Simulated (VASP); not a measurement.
# Mg (I4/mmm) in VASP: further runs

Mg is run at these levels: r2SCAN; tasks: single point.

Program: VASP 6.6.1. These are calculated values, not measurements. Logs are shortened: lines on timing, memory, paths and dates and some standing lists are left out, and cuts for length are marked.

### 1 The cell of the first run

Symmetry: I4/mmm, No. 139, tetragonal system. The conventional cell has a = 2.968 Å, b = 2.968 Å, c = 2.924 Å, α = 90.00°, β = 90.00°, γ = 90.00°. Mg (site symmetry 4/mmm) has 14 Mg at 2.56 to 2.97 Å within 3.4 Å.

### 2 Single point, r2SCAN

File POSCAR:

```
Mg
1.0
   -1.4838825000      1.4838825000      1.4618450038
    1.4838825000     -1.4838825000      1.4618450038
    1.4838825000      1.4838825000     -1.4618450038
Mg
1
Direct
    0.0000000000      0.0000000000      0.0000000000
```

File INCAR.step1:

```
SYSTEM = Mg
  PREC = Accurate
  ENCUT = 660
  ISMEAR = 1
  SIGMA = 0.1
  LREAL = .False.
  LASPH = .True.
  NELM = 120
  NBANDS = 7
  GGA = PE
  ALGO = Normal
  EDIFF = 1E-5
  LWAVE = .True.
  LCHARG = .False.
  GGA_COMPAT = .False.
```

File INCAR.step2:

```
SYSTEM = Mg
  PREC = Accurate
  ENCUT = 660
  EDIFF = 1E-6
  ISMEAR = 1
  SIGMA = 0.1
  LREAL = .False.
  LASPH = .True.
  NELM = 120
  ALGO = Normal
  ISIF = 2
  LWAVE = .False.
  LCHARG = .False.
  METAGGA = R2SCAN
  LMIXTAU = .True.
  NBANDS = 7
  ISTART = 1
  GGA_COMPAT = .False.
```

File KPOINTS:

```
Automatic mesh
0
Gamma
  16 16 16
  0 0 0
```

Potentials or basis: VASP PAW PBE potentials, release 64 (Mg).

Command:

```
$ cat potpaw_PBE.64/Mg/POTCAR > POTCAR
$ cp INCAR.step1 INCAR
$ mpirun -np 1 vasp_std > vasp.out
$ cp INCAR.step2 INCAR
$ mpirun -np 1 vasp_std > vasp.out
```

OUTCAR:

```text
SYSTEM = Mg
   PREC = Accurate
   ENCUT = 660
   EDIFF = 1E-6
   ISMEAR = 1
   LREAL = .False.
   LASPH = .True.
   NELM = 120
   ISIF = 2
   METAGGA = R2SCAN
   ISTART = 1

 ion  position               nearest neighbor table
   1  0.000  0.000  0.000-

  LATTYP: Found a body centered tetragonal cell.
 ALAT       =     2.9677650000
 C/A-ratio  =     0.9851487593

  Lattice vectors:

 A1 = (  -1.4838825000,   1.4838825000,   1.4618450038)
 A2 = (   1.4838825000,  -1.4838825000,   1.4618450038)
 A3 = (   1.4838825000,   1.4838825000,  -1.4618450038)

Analysis of symmetry for initial positions (statically):
=====================================================================
 Subroutine PRICEL returns:
 Original cell was already a primitive cell.

 Routine SETGRP: Setting up the symmetry group for a
 body centered tetragonal supercell.

 Subroutine GETGRP returns: Found 16 space group operations
 (whereof 16 operations were pure point group operations)
 out of a pool of 16 trial point group operations.

The static configuration has the point symmetry D_4h.

Analysis of symmetry for dynamics (positions and initial velocities):
=====================================================================
 Subroutine PRICEL returns:
 Original cell was already a primitive cell.

 Routine SETGRP: Setting up the symmetry group for a
 body centered tetragonal supercell.

 Subroutine GETGRP returns: Found 16 space group operations
 (whereof 16 operations were pure point group operations)
 out of a pool of 16 trial point group operations.

The dynamic configuration has the point symmetry D_4h.

 Subroutine INISYM returns: Found 16 space group operations
 (whereof 16 operations are pure point group operations),
 and found     1 'primitive' translations

----------------------------------------------------------------------------------------

                                     Primitive cell

  volume of cell :      12.8754

  direct lattice vectors                    reciprocal lattice vectors
    -1.483882500  1.483882500  1.461845004     0.000000000  0.336953903  0.342033525
     1.483882500 -1.483882500  1.461845004     0.336953903  0.000000000  0.342033525
     1.483882500  1.483882500 -1.461845004     0.336953903  0.336953903  0.000000000

  length of vectors
     2.557499827  2.557499827  2.557499827     0.480130050  0.480130050  0.476524780

  position of ions in fractional coordinates (direct lattice)
     0.000000000  0.000000000  0.000000000

  ion indices of the primitive-cell ions
   primitive index   ion index
                 1           1

----------------------------------------------------------------------------------------

 KPOINTS: Automatic mesh

Automatic generation of k-mesh.
 Grid dimensions read from file:
 generate k-points for:   16   16   16

 Generating k-lattice:

  Cartesian coordinates                     Fractional coordinates (reciprocal lattice)
     0.000000000  0.021059619  0.021377095     0.062500000  0.000000000  0.000000000
     0.021059619  0.000000000  0.021377095     0.000000000  0.062500000  0.000000000
     0.021059619  0.021059619  0.000000000     0.000000000  0.000000000  0.062500000

  Length of vectors
     0.030008128  0.030008128  0.029782799

  Shift w.r.t. Gamma in fractional coordinates (k-lattice)
     0.000000000  0.000000000  0.000000000

 Subroutine IBZKPT returns following result:
 ===========================================

 Found    349 irreducible k-points:

 Following reciprocal coordinates:
            Coordinates               Weight
  0.000000  0.000000  0.000000      1.000000
  0.062500  0.000000  0.000000      8.000000
  0.125000  0.000000  0.000000      8.000000
  0.187500 -0.000000  0.000000      8.000000
  0.250000  0.000000  0.000000      8.000000
  0.312500  0.000000  0.000000      8.000000
[... 16 lines left out ...]
 -0.125000  0.062500  0.000000     16.000000
 -0.062500  0.062500  0.000000      4.000000
 [... further k-points ...]
   k-points           NKPTS =    349   k-points in BZ     NKDIM =    349   number of bands    NBANDS=      7
   number of dos      NEDOS =    301   number of ions     NIONS =      1
   total plane-waves  NPLWV =  13824
   dimension x,y,z NGX =    24 NGY =   24 NGZ =   24
   dimension x,y,z NGXF=    48 NGYF=   48 NGZF=   48
   ions per type =               1
   NGX,Y,Z   is equivalent  to a cutoff of  15.60, 15.60, 15.60 a.u.
   NGXF,Y,Z  is equivalent  to a cutoff of  31.20, 31.20, 31.20 a.u.
 SYSTEM =  Mg
   PREC   = accura    normal or accurate (medium, high low for compatibility)
   ISTART =      1    job   : 0-new  1-cont  2-samecut
   ICHARG =      0    charge: 1-file 2-atom 10-const
   ISPIN  =      1    spin polarized calculation?
   LNONCOLLINEAR =      F non collinear calculations
   LSORBIT =      F    spin-orbit coupling
   LASPH  =      T    aspherical Exc in radial PAW
   ENCUT  =  660.0 eV  48.51 Ry    6.96 a.u.   5.36  5.36  5.36*2*pi/ulx,y,z
   NELM   =    120;   NELMIN=  2; NELMDL=  0     # of ELM steps
   EDIFF  = 0.1E-05   stopping-criterion for ELM
   LREAL  =      F    real-space projection
   EDIFFG = 0.1E-04   stopping-criterion for IOM
   NSW    =      0    number of steps for IOM
   IBRION =     -1    ionic relax: 0-MD 1-quasi-New 2-CG
   NFREE  =      0    steps in history (QN), initial steepest desc. (CG)
   ISIF   =      2    stress and relaxation
   ISYM   =      2    0-nonsym 1-usesym 2-fastsym
   POTIM  = 0.5000    time-step for ionic-motion
   TEBEG  =    0.0;   TEEND  =   0.0 temperature during run
   PSTRESS=    0.0 pullay stress
   NELECT =       2.0000    total number of electrons
   NUPDOWN=      -1.0000    fix difference up-down
   EMIN   =  10.00;   EMAX   =-10.00  energy-range for DOS
   EFERMI =   0.00;   METHOD = LEGACY
   ISMEAR =     1;   SIGMA  =   0.10  broadening in eV -4-tet -1-fermi 0-gaus
   EFERMI_NEDOS =   21; number of points for ismear=-14 and -15
   IALGO  =     38    algorithm
   IMIX   =      4    mixing-type and parameters
     AMIX     =   0.40;   BMIX     =  1.00
     AMIX_MAG =   1.60;   BMIX_MAG =  1.00
  volume/ion in A,a.u.               =      12.88        86.89
  Fermi-wavevector in a.u.,A,eV,Ry     =   0.880031  1.663018 10.537098  0.774455
  Thomas-Fermi vector in A             =   2.000336
   LORBIT       =      0    0 simple, 1 ext, 2 COOP (PROOUT), +10 PAW based schemes
   METAGGA = R2SCAN    functional components
   LHFCALC =     F    Hartree Fock is set to
   AEXX    =    0.0000 exact exchange contribution
   IVDW    =     0    specifies the selected vdW correction
   LEPSILON=     F    determine dielectric tensor
   LRPA    =     F    only Hartree local field effects (RPA)
 non-spin polarized calculation
 Methfessel and Paxton  Order N= 1 SIGMA  =   0.10
  energy-cutoff  :      660.00
  volume of cell :       12.88
 maximum number of plane-waves:       508
 NGX is ok and might be reduce to    24

 number of electron       2.0000000 magnetization

 Free energy of the ion-electron system (eV)
  ---------------------------------------------------
  ext. energy  EPLUGINS =         0.00000000
  ---------------------------------------------------
  free energy    TOTEN  =        -2.92784698 eV

  energy without entropy =       -2.92774873  energy(sigma->0) =       -2.92781423

 E-fermi :   6.5737     XC(G=0): -11.1557

 val. band max:        6.5726442118   @ k =   0.3125   0.3125   0.0625
 cond. band min:       6.5842634137   @ k =   0.3750   0.3750   0.0625
 fundamental gap:      0.0116192020
 Fermi energy:         6.5736965389

 k-point     1 :       0.0000    0.0000    0.0000
  band No.  band energies     occupation
      1      -3.8079      2.00000
      2      24.7824      0.00000
      3      25.2538      0.00000
      4      25.2538      0.00000
      5      27.7008      0.00000
      6      28.2201      0.00000
      7      29.4580      0.00000

 k-point     2 :       0.0625    0.0000    0.0000
  band No.  band energies     occupation
      1      -3.6639      2.00000
      2      23.8258      0.00000
      3      24.1322      0.00000
      4      24.9142      0.00000
      5      26.7531      0.00000
      6      27.0848      0.00000
      7      30.5612      0.00000

 k-point     3 :       0.1250    0.0000    0.0000
  band No.  band energies     occupation
      1      -3.2342      2.00000
      2      20.7984      0.00000
      3      22.7076      0.00000
      4      24.4581      0.00000
      5      25.5826      0.00000
      6      26.7443      0.00000
      7      31.9785      0.00000

 k-point     4 :       0.1875   -0.0000    0.0000
  band No.  band energies     occupation
      1      -2.5254      2.00000
      2      17.6904      0.00000
      3      21.3028      0.00000
      4      23.9446      0.00000
      5      24.4429      0.00000
      6      26.6669      0.00000
      7      32.5277      0.00000

 k-point     5 :       0.2500    0.0000    0.0000
  band No.  band energies     occupation
      1      -1.5484      2.00000
      2      14.7440      0.00000
      3      20.1004      0.00000
      4      23.4579      0.00000
      5      23.5074      0.00000
      6      26.4439      0.00000
      7      32.9044      0.00000
[... 161 lines left out ...]
 k-point    22 :      -0.1875    0.0625   -0.0000
  band No.  band energies     occupation
      1      -2.8142      2.00000
      2      19.1620      0.00000
      3      20.8355      0.00000
      4      24.1433      0.00000
      5      25.2545      0.00000
      6      27.4826      0.00000
      7      31.7894      0.00000

 k-point    23 :      -0.1250    0.0625    0.0000
  band No.  band energies     occupation
      1      -3.3813      2.00000
      2      21.8170      0.00000
      3      22.6075      0.00000
      4      24.7419      0.00000
      5      25.8794      0.00000
      6      27.4962      0.00000
      7      30.7223      0.00000

 k-point    24 :      -0.0625    0.0625    0.0000
  band No.  band energies     occupation
      1      -3.6660      2.00000
      2      23.4239      0.00000
      3      24.4671      0.00000
      4      25.1055      0.00000
      5      26.5857      0.00000
      6      27.2013      0.00000
      7      30.4902      0.00000

 [... further k-points ...]

------------------------ aborting loop because EDIFF is reached ----------------------------------------

  FORCE on cell =-STRESS in cart. coord.  units (eV):
  Direction    XX          YY          ZZ          XY          YZ          ZX
  --------------------------------------------------------------------------------------
  -------------------------------------------------------------------------------------
  Total        5.0558676      5.0558676      5.1594758      0.0000000     -0.0000000      0.0000000
  in kB      629.1380136    629.1380136    642.0307307      0.0000000     -0.0000000      0.0000000
  external PRESSURE =     633.4355860 kB  Pullay stress =       0.0000000 kB

 VOLUME and BASIS-vectors are now :
 -----------------------------------------------------------------------------
  energy-cutoff  :      660.00
  volume of cell :       12.88
      direct lattice vectors                 reciprocal lattice vectors
    -1.483882500  1.483882500  1.461845004     0.000000000  0.336953903  0.342033525
     1.483882500 -1.483882500  1.461845004     0.336953903  0.000000000  0.342033525
     1.483882500  1.483882500 -1.461845004     0.336953903  0.336953903  0.000000000

 POSITION                                       TOTAL-FORCE (eV/Angst)
 -----------------------------------------------------------------------------------
      0.00000      0.00000      0.00000        -0.000000      0.000000      0.000000
 -----------------------------------------------------------------------------------
    total drift:                                0.000000      0.000000      0.000000

  FREE ENERGIE OF THE ION-ELECTRON SYSTEM (eV)
  ---------------------------------------------------
  free  energy   TOTEN  =        -2.9278469773 eV

  energy  without entropy=       -2.9277487346  energy(sigma->0) =       -2.92781423
```

It took 85 s on 1 thread of Intel Xeon 8481C, shared host; peak memory 0.18 GiB.

Results:

* Free energy: -2.9278 eV
* Pressure: 63.3 GPa
* Band gap on the k mesh: zero (bands 1 and 2 overlap by 4.89 eV)

Caveat: the cell stands under pressure; the PAW data sets were made with another functional, which shifts forces and pressure a little.

### 3 Single point, r2SCAN

File POSCAR:

```
Mg
1.0
   -1.4912650000      1.4912650000      1.4474071169
    1.4912650000     -1.4912650000      1.4474071169
    1.4912650000      1.4912650000     -1.4474071169
Mg
1
Direct
    0.0000000000      0.0000000000      0.0000000000
```

File INCAR.step1:

```
  PREC = Accurate
  ENCUT = 660
  ISMEAR = 1
  SIGMA = 0.1
  LREAL = False
  LASPH = True
  NELM = 120
  NBANDS = 7
  GGA = PE
  ALGO = Normal
  EDIFF = 1E-5
  LWAVE = True
  LCHARG = False
  GGA_COMPAT = False
```

File INCAR.step2:

```
  PREC = Accurate
  ENCUT = 660
  EDIFF = 1E-6
  ISMEAR = 1
  SIGMA = 0.1
  LREAL = False
  LASPH = True
  NELM = 120
  ALGO = Normal
  ISIF = 2
  LWAVE = False
  LCHARG = False
  METAGGA = R2SCAN
  LMIXTAU = True
  NBANDS = 7
  ISTART = 1
  GGA_COMPAT = False
```

File KPOINTS:

```
regular mesh
0
Gamma
  16 16 16
```

Potentials or basis: VASP PAW PBE potentials, release 64 (Mg).

Command:

```
$ cat potpaw_PBE.64/Mg/POTCAR > POTCAR
$ cp INCAR.step1 INCAR
$ mpirun -np 1 vasp_std > vasp.out
$ cp INCAR.step2 INCAR
$ mpirun -np 1 vasp_std > vasp.out
```

It took 87 s on 1 thread of Intel Xeon 8481C, shared host; peak memory 0.19 GiB.

It converged, with:

| Quantity | Value |
| --- | --- |
| Free energy | -2.9264 eV |
| Pressure | 63.4 GPa |
| Band gap on the k mesh | zero (bands 1 and 2 overlap by 4.85 eV) |

Stress tensor (GPa, compression positive):
```
62.54  0.00  0.00
 0.00 62.54  0.00
 0.00  0.00 65.02
```

Levels at points of the mesh, in eV from the Fermi level:
```tsv
k point	band 1	band 2	band 3	band 4
(0.00, 0.00, 0.00)	-10.39	17.90	18.84	18.84
(0.50, 0.00, 0.00)	-2.47	-0.83	11.20	15.18
(0.50, 0.50, 0.00)	-2.72	-1.06	12.02	15.93
(0.50, 0.50, 0.50)	3.79	4.26	6.16	6.16
```

Caveat: the cell stands under pressure; the PAW data sets were made with another functional, which shifts forces and pressure a little.

The gap in the log of VASP goes by the Fermi energy; the results here count the filled bands.